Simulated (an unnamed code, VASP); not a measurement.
# Sr in VASP and in the unnamed code

Contents of INCAR:

```
ALGO = Fast ; EDIFF = 1E-6
ENCUT = 520 ; GGA = PS
ISIF = 2 ; ISMEAR = 0
LASPH = T ; LCHARG = T
LELF = T ; LREAL = F
LVHAR = T ; LWAVE = F
NBANDS = 17 ; NELM = 100
PREC = Accurate ; SIGMA = 0.05
```

Contents of KPOINTS:

```
k-points
0
Gamma
  9 9 6
```

The input POSCAR:

```
Sr
1.0
    4.3100000000      0.0000000000      0.0000000000
   -2.1550000000      3.7325694903      0.0000000000
    0.0000000000      0.0000000000      7.0500000000
Sr
2
Direct
    0.3333333333      0.6666666667      0.2500000000
    0.6735517380      0.3272731119      0.7518059071
```

Input for the unnamed code:

```yaml
crystal:
  lattice:
    - [4.31, 0.0, 0.0]
    - [-2.155, 3.7325694903, 0.0]
    - [0.0, 0.0, 7.05]
  atoms:
    - { symbol: Sr, position: [0.3333333333, 0.6666666667, 0.25] }
    - { symbol: Sr, position: [0.673551738, 0.3272731119, 0.7518059071] }
basis:
  ecutwfc: 420
  fft_grid_basis: typed
kpoints:
  mp_grid: { grid: [9, 9, 6] }
hamiltonian:
  xc: pbesol
  pseudopotentials: { kind: paw }
scf:
  occupations: { method: gaussian, width: 0.05 }
output:
  forces: true
  stress: true
  eigenvalues: true
  bader: true
  write_density: true
  volumetric_format: npy
```

Alike in both runs: task single point; functional PBEsol; k mesh 9 × 9 × 6; occupations gaussian, width 0.05 eV; no spin polarisation.

```csv
,VASP,unnamed code
version,VASP 6.6.1,unnamed code
potentials or method,"VASP PAW PBE potentials, release 64 (Sr_sv)","scalar-relativistic, plane waves, PAW"
plane-wave cutoff (eV),520,420
valence electrons in the cell,20,20
```

```tsv
	VASP	unnamed code	unnamed code less VASP
gap on the k mesh at the Fermi level (eV)	none	none	-
pressure (GPa)	-0.8	-0.8	-0.01
traceless stress, the component that is largest in VASP (GPa)	0.05	0.05	0.000
rms of the force components (eV/Å)	0.012	0.012	+0.0001
```

VASP's potentials were made for PBE, not for PBEsol. Atom by atom the forces differ by 0.000 eV/Å (rms over components). A gap of «none» marks a metal or a gap that the smearing closes.

How long it took:

- unnamed code: 27 s of wall time on 1 thread of an Arm Neoverse V1, started by `dft run input.yaml --threads 1 --pin off --max-ram 2560MiB --backend cpu --events-out ev --progress --plain --runs-dir out`.

Each time is that of a single run on a shared host, so it is rough. A run may also have computed things that aren't shown. The unnamed code was a development build.
